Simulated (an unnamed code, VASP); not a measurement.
# TePb: VASP beside the unnamed code

The input POSCAR:

```
TePb
1.0
    0.0438811041      3.2790395734      3.2790395734
    3.2790395734      0.0438811041      3.2790395734
    3.2790395734      3.2790395734      0.0438811041
Pb Te
1 1
Direct
    0.0000000000      0.0000000000      0.0000000000
    0.5000000000      0.5000000000      0.5000000000
```

File INCAR.step1:

```
SYSTEM = TePb
PREC     = Accurate       ! precision mode
ENCUT    = 520            ! plane-wave cutoff, eV
ISMEAR   = 0              ! smearing method
SIGMA    = 0.01           ! smearing width, eV
LREAL    = .False.        ! projectors in reciprocal space
LASPH    = .True.         ! aspherical terms in the spheres
NELM     = 100            ! most SCF steps
NBANDS   = 17             ! bands
GGA      = PE             ! functional
ALGO     = Normal         ! electronic algorithm
EDIFF    = 1E-4           ! SCF threshold, eV
LWAVE    = .True.         ! write WAVECAR
LCHARG   = .False.        ! write CHGCAR
```

INCAR.step2

```
SYSTEM = TePb
PREC     = Accurate       ! precision mode
ENCUT    = 520            ! plane-wave cutoff, eV
EDIFF    = 1E-6           ! SCF threshold, eV
ISMEAR   = 0              ! smearing method
SIGMA    = 0.01           ! smearing width, eV
LREAL    = .False.        ! projectors in reciprocal space
LASPH    = .True.         ! aspherical terms in the spheres
NELM     = 100            ! most SCF steps
ALGO     = Normal         ! electronic algorithm
ISIF     = 2              ! what is computed and relaxed
LWAVE    = .False.        ! write WAVECAR
LCHARG   = .False.        ! write CHGCAR
METAGGA  = R2SCAN         ! meta-GGA
LMIXTAU  = .True.       
NBANDS   = 17             ! bands
ISTART   = 1
```

File KPOINTS:

```
regular mesh
0
Gamma
  8 8 8
  0 0 0
```

Input for the unnamed code:

```yaml
crystal:
  lattice:
    - [0.0438811041, 3.2790395734, 3.2790395734]
    - [3.2790395734, 0.0438811041, 3.2790395734]
    - [3.2790395734, 3.2790395734, 0.0438811041]
  atoms:
    - { symbol: Pb, position: [0.0, 0.0, 0.0] }
    - { symbol: Te, position: [0.5, 0.5, 0.5] }
kpoints:
  mp_grid: { grid: [8, 8, 8] }
  band_path:
    path:
      - [0.0, 0.0, 0.0]
      - [0.5, 0.0, 0.5]
      - [0.625, 0.25, 0.625]
      - [0.375, 0.375, 0.75]
      - [0.5, 0.5, 0.5]
      - [0.5, 0.25, 0.75]
      - [0.0, 0.0, 0.5]
    npoints: 1
hamiltonian:
  xc: r2scan
scf:
  occupations: { method: fixed }
  n_extra_bands: 4
output:
  forces: true
  stress: true
  eigenvalues: true
```

Change from the starting cell: epitaxial_111 strain -1.0%.

Alike in both runs: task single point; functional r2SCAN; k mesh 8 × 8 × 8; no spin polarisation.

|  | VASP | unnamed code |
| --- | --- | --- |
| version | VASP 6.6.1 | unnamed code |
| potentials or method | VASP PAW PBE potentials, release 64 (Pb_d, Te) | plane waves, PAW |
| plane-wave cutoff (eV) | 520 | 500 |
| occupations | gaussian, width 0.01 eV | fixed |
| valence electrons in the cell | 20 | 30 |

|  | VASP | unnamed code | unnamed code less VASP |
| --- | --- | --- | --- |
| gap on the k mesh at the Fermi level (eV) | 0.93 | 0.93 | -0.003 |
| pressure (GPa) | 0.4 | 0.4 | +0.01 |
| traceless stress, the component that is largest in VASP (GPa) | -0.21 | -0.21 | 0.000 |

VASP's potentials were made for PBE, not for r2SCAN. VASP's potentials hold 20 valence electrons a cell and the unnamed code's 30, so a difference there can come from the potentials and not from the codes.

Neither program's run includes spin-orbit coupling.

Time and hardware:

- unnamed code: 7.3 s of wall time on 2 threads (processor not recorded), started by `dft run input.yaml --threads 2 --pin off --max-ram 2211MiB --backend cpu --events-out ev --progress --plain --runs-dir out`.

Each time is that of a single run on a shared host, so it is rough. A run may also have computed things that aren't shown. The unnamed code was a development build. These times show the scale of the cost.
